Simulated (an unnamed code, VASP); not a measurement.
**Ga2O3 in VASP and in the unnamed code**

INCAR

```
PREC = Accurate
ENCUT = 520
EDIFF = 1E-6
ISMEAR = 0
SIGMA = 0.05
LREAL = F
LASPH = T
NELM = 100
ALGO = Normal
ISIF = 2
LWAVE = F
LCHARG = F
GGA = PE
NBANDS = 55
```

KPOINTS

```
regular mesh
0
Gamma
  6 6 6
```

POSCAR

```
Ga2O3
1.0
    2.5287245564      1.4599598033      4.5410352127
   -2.5287245564      1.4599598033      4.5410352127
    0.0000000000     -2.9199196066      4.5410352127
Ga O
4 6
Direct
    0.4054895974      0.3425728889      0.3195437753
    0.1441312461      0.1441312461      0.1441312461
    0.6441312461      0.6441312461      0.6441312461
    0.8558687539      0.8558687539      0.8558687539
    0.5531733332      0.9468266668      0.2500000000
    0.2500000000      0.5531733332      0.9468266668
    0.9468266668      0.2500000000      0.5531733332
    0.4468266668      0.0531733332      0.7500000000
    0.7500000000      0.4468266668      0.0531733332
    0.0531733332      0.7500000000      0.4468266668
```

Input for the unnamed code:

```yaml
crystal:
  lattice:
    - [2.5287245564, 1.4599598033, 4.5410352127]
    - [-2.5287245564, 1.4599598033, 4.5410352127]
    - [0.0, -2.9199196066, 4.5410352127]
  atoms:
    - { symbol: Ga, position: [0.4054895974, 0.3425728889, 0.3195437753] }
    - { symbol: Ga, position: [0.1441312461, 0.1441312461, 0.1441312461] }
    - { symbol: Ga, position: [0.6441312461, 0.6441312461, 0.6441312461] }
    - { symbol: Ga, position: [0.8558687539, 0.8558687539, 0.8558687539] }
    - { symbol: O, position: [0.5531733332, 0.9468266668, 0.25] }
    - { symbol: O, position: [0.25, 0.5531733332, 0.9468266668] }
    - { symbol: O, position: [0.9468266668, 0.25, 0.5531733332] }
    - { symbol: O, position: [0.4468266668, 0.0531733332, 0.75] }
    - { symbol: O, position: [0.75, 0.4468266668, 0.0531733332] }
    - { symbol: O, position: [0.0531733332, 0.75, 0.4468266668] }
basis:
  ecutwfc: 420
kpoints:
  mp_grid: { grid: [6, 6, 6] }
hamiltonian:
  xc: pbe
scf:
  occupations: { method: gaussian, width: 0.05 }
output:
  forces: true
  stress: true
  eigenvalues: true
```

Alike in both runs: task single point; functional PBE; k mesh 6 × 6 × 6; occupations gaussian, width 0.05 eV; no spin polarisation.

|  | VASP | unnamed code |
| --- | --- | --- |
| version | VASP 6.6.1 | unnamed code |
| potentials or method | VASP PAW PBE potentials, release 64 (Ga_d, O) | scalar-relativistic, plane waves, PAW |
| plane-wave cutoff (eV) | 520 | 420 |
| valence electrons in the cell | 88 | 88 |

The unnamed code gave:

```
gap on the k mesh at the Fermi level (eV)                     : 2.28
least direct gap on the mesh (eV)                             : 2.40
pressure (GPa)                                                : 1.9
traceless stress, the component that is largest in VASP (GPa) : 2.82
rms of the force components (eV/Å)                            : 0.865
```

What did VASP give for the same quantities?

gap on the k mesh at the Fermi level (eV): 2.27; least direct gap on the mesh (eV): 2.39; pressure (GPa): 2.8; traceless stress, the component that is largest in VASP (GPa): 2.84; rms of the force components (eV/Å): 0.862.

Atom by atom the forces differ by 0.011 eV/Å (rms over components).

Time and hardware:

|  | VASP | unnamed code |
| --- | --- | --- |
| wall time | not given | 53 s |
| run on | 1 core | 2 threads |
| processor | Intel Xeon Platinum 8124M (Skylake/Cascade Lake) | Intel Xeon at 2.5 GHz (Skylake/Cascade Lake) |
| launch command | `mpirun -np 1 vasp_std > vasp.out` | `dft run input.yaml --threads 2 --pin off --max-ram 5120MiB --backend cpu --events-out ev --progress --plain --runs-dir out` |

Each time is that of a single run on a shared host, so it is rough. A time includes anything else that the run computed. The unnamed code was a development build. These times show the scale of the cost.
